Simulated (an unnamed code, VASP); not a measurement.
W2Se in VASP and in the unnamed code

```xyz
6
Lattice="4.0031 0.0000 0.0000 0.0000 4.0031 0.0000 0.0000 0.0000 6.9287" Properties=species:S:1:pos:R:3 pbc="T T T"
W     0.0000    0.0000    0.0000
W     2.0015    2.0015    0.0000
W     0.0000    2.0015    1.7253
W     2.0015    0.0000    5.2034
Se    0.0000    2.0015    4.4941
Se    2.0015    0.0000    2.4346
```

Alike in both runs: task relaxation of cell and atoms; functional PBE; k mesh 10 × 10 × 6; occupations gaussian, width 0.1 eV; no spin polarisation.

```csv
,VASP,unnamed code
version,VASP 6.6.1,unnamed code
potentials or method,"VASP PAW PBE potentials, release 64 (W_sv, Se), cutoff 500 eV","scalar-relativistic, plane waves, PAW"
valence electrons in the cell,68,88
```

The unnamed code gave:

| Property | Result |
| --- | --- |
| gap on the k mesh at the Fermi level, each at its own relaxed structure (eV) | none |
| relaxed volume (Å³/atom) | 18.85 |
| relaxed length of the cell vector where the two differ most (Å) | 6.906 |

Question: What did VASP give for the same quantities?

Answer: gap on the k mesh at the Fermi level, each at its own relaxed structure (eV): none; relaxed volume (Å³/atom): 18.86; relaxed length of the cell vector where the two differ most (Å): 6.921.

A gap of «none» marks a metal or a gap that the smearing closes. VASP's potentials hold 68 valence electrons a cell and the unnamed code's 88, so a difference there can come from the potentials and not from the codes.

Neither program's run includes spin-orbit coupling.

Cost of the runs:

- unnamed code: 245 s of wall time on 1 thread of an Arm Neoverse V1, started by `dft run input.yaml --threads 1 --pin off --max-ram 2560MiB --backend cpu --events-out ev --progress --plain --runs-dir out`.

Each time is that of a single run on a host shared with other jobs, which can slow it. The unnamed code's time covers its whole relaxation, of 8 steps. The unnamed code was a development build. These times show the scale of the cost.
